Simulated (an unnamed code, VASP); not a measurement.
## Two plane-wave programs on HfO2

POSCAR

```
HfO2
1.0
    3.2321279696     -0.0323212797      0.0000000000
   -1.6440550341      2.8152655698      0.0000000000
    0.0000000000      0.0000000000     29.2760023432
Hf O
1 2
Direct
    0.0000000000      0.0000000000      0.3074190217
    0.3316462835      0.6665639400      0.3402017841
    0.6683537165      0.3334360600      0.2746362593
```

File INCAR.step1:

```
ALGO = Normal ; DIPOL = 0.5 0.5 0.307
EDIFF = 1E-4 ; ENCUT = 520
GGA = PE ; IDIPOL = 3
ISMEAR = 0 ; LASPH = T
LCHARG = F ; LDIPOL = T
LREAL = F ; LWAVE = T
NBANDS = 18 ; NELM = 60
PREC = Accurate ; SIGMA = 0.01
```

The input INCAR.step2:

```
ALGO = Normal ; DIPOL = 0.5 0.5 0.307
EDIFF = 1E-6 ; ENCUT = 520
IDIPOL = 3 ; ISIF = 2
ISMEAR = 0 ; ISTART = 1
LASPH = T ; LCHARG = T
LDIPOL = T ; LELF = T
LMIXTAU = T ; LREAL = F
LVACPOTAV = T ; LVHAR = T
LWAVE = F ; METAGGA = R2SCAN
NBANDS = 18 ; NELM = 60
PREC = Accurate ; SIGMA = 0.01
```

KPOINTS

```
k-points
0
Gamma
  12 12 1
```

Input for the unnamed code:

```yaml
crystal:
  lattice:
    - [3.2321279696, -0.0323212797, 0.0]
    - [-1.6440550341, 2.8152655698, 0.0]
    - [0.0, 0.0, 29.2760023432]
  atoms:
    - { symbol: Hf, position: [0.0, 0.0, 0.3074190217] }
    - { symbol: O, position: [0.3316462835, 0.66656394, 0.3402017841] }
    - { symbol: O, position: [0.6683537165, 0.33343606, 0.2746362593] }
  periodic: [true, true, false]
kpoints:
  mp_grid: { grid: [12, 12, 1] }
  band_path:
    path:
      - [0.0, 0.0, 0.0]
      - [0.5, 0.0, 0.0]
      - [0.3333333333, 0.3333333333, 0.0]
      - [0.3, 0.0, 0.0]
      - [0.171875, 0.15625, 0.0]
    npoints: 1
hamiltonian:
  xc: r2scan
scf:
  occupations: { method: fixed }
  n_extra_bands: 4
output:
  forces: true
  stress: true
  eigenvalues: true
```

Change from the starting cell: shear_xy strain -2.0%.

Alike in both runs: task single point; functional r2SCAN; k mesh 12 × 12 × 1; no spin polarisation.

|  | VASP | unnamed code |
| --- | --- | --- |
| version | VASP 6.6.1 | unnamed code |
| potentials or method | VASP PAW PBE potentials, release 64 (Hf_pv, O) | plane waves, PAW |
| plane-wave cutoff (eV) | 520 | 500 |
| occupations | gaussian, width 0.01 eV | fixed |
| valence electrons in the cell | 22 | 38 |

VASP gave:

| Property | Result |
| --- | --- |
| gap on the k mesh at the Fermi level (eV) | 5.46 |
| rms of the force components (eV/Å) | 0.102 |

What did the unnamed code give for the same quantities?

gap on the k mesh at the Fermi level (eV): 5.45; rms of the force components (eV/Å): 0.000.

VASP's potentials were made for PBE, not for r2SCAN. Atom by atom the forces differ by 0.102 eV/Å (rms over components). VASP's potentials hold 22 valence electrons a cell and the unnamed code's 38, so a difference there can come from the potentials and not from the codes.

Spin-orbit coupling is off throughout.

Run times:

- unnamed code: 34 s of wall time on 4 threads of an AMD EPYC (Zen 3), started by `dft run input.yaml --threads 4 --pin off --max-ram 5529MiB --backend cpu --events-out ev --progress --plain --runs-dir out`.

Each run was timed once on a host shared with other jobs, which can slow it. A time includes anything else that the run computed. The unnamed code was a development build.
